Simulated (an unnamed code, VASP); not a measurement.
## Na2Pt: VASP beside the unnamed code

```
CELL_PARAMETERS angstrom
5.35947 0.00000 0.00000
-2.67974 4.64144 0.00000
0.00000 0.00000 6.69934
ATOMIC_POSITIONS crystal
Pt 0.33333 0.66667 0.25000
Pt 0.66667 0.33333 0.75000
Na 0.00000 0.00000 0.00000
Na 0.00000 0.00000 0.50000
Na 0.33333 0.66667 0.75000
Na 0.66667 0.33333 0.25000
```

Alike in both runs: task relaxation of cell and atoms; functional LDA; k mesh 7 × 7 × 5; occupations fermi-dirac, width 0.05 eV; no spin polarisation.

|  | VASP | unnamed code |
| --- | --- | --- |
| version | VASP 6.6.1 | unnamed code |
| potentials or method | VASP PAW LDA potentials, release 64 (Pt, Na_pv) | PAW with the unnamed code's default frozen-core files, scalar-relativistic |
| plane-wave cutoff (eV) | 600 | 420 |
| valence electrons in the cell | 48 | 72 |

The unnamed code gave:

* relaxed volume (Å³/atom): 19.18
* relaxed length of the cell vector where the two differ most in proportion (Å): 4.771

Q: Estimate VASP's values.

A: Relaxed volume (Å³/atom): 19.24; relaxed length of the cell vector where the two differ most in proportion (Å): 4.776.

LDA's correlation is that of Perdew and Zunger in VASP and of Perdew and Wang (1992) in the unnamed code. VASP's potentials hold 48 valence electrons a cell and the unnamed code's 72, so a difference there can come from the potentials and not from the codes.

Neither program's run includes spin-orbit coupling. Noted on VASP's run: the volume moved by over 15 %.

Run times:

- unnamed code: 62 s of wall time on 2 threads of an Intel Xeon at 2.5 GHz (Skylake/Cascade Lake), started by `dft run input.yaml --threads 2 --pin off --max-ram 5120MiB --backend cpu --events-out ev --progress --plain --runs-dir out`.

Each run was timed once on a host shared with other jobs, which can slow it. The unnamed code's time covers its whole relaxation, of 8 steps. The unnamed code was a development build.
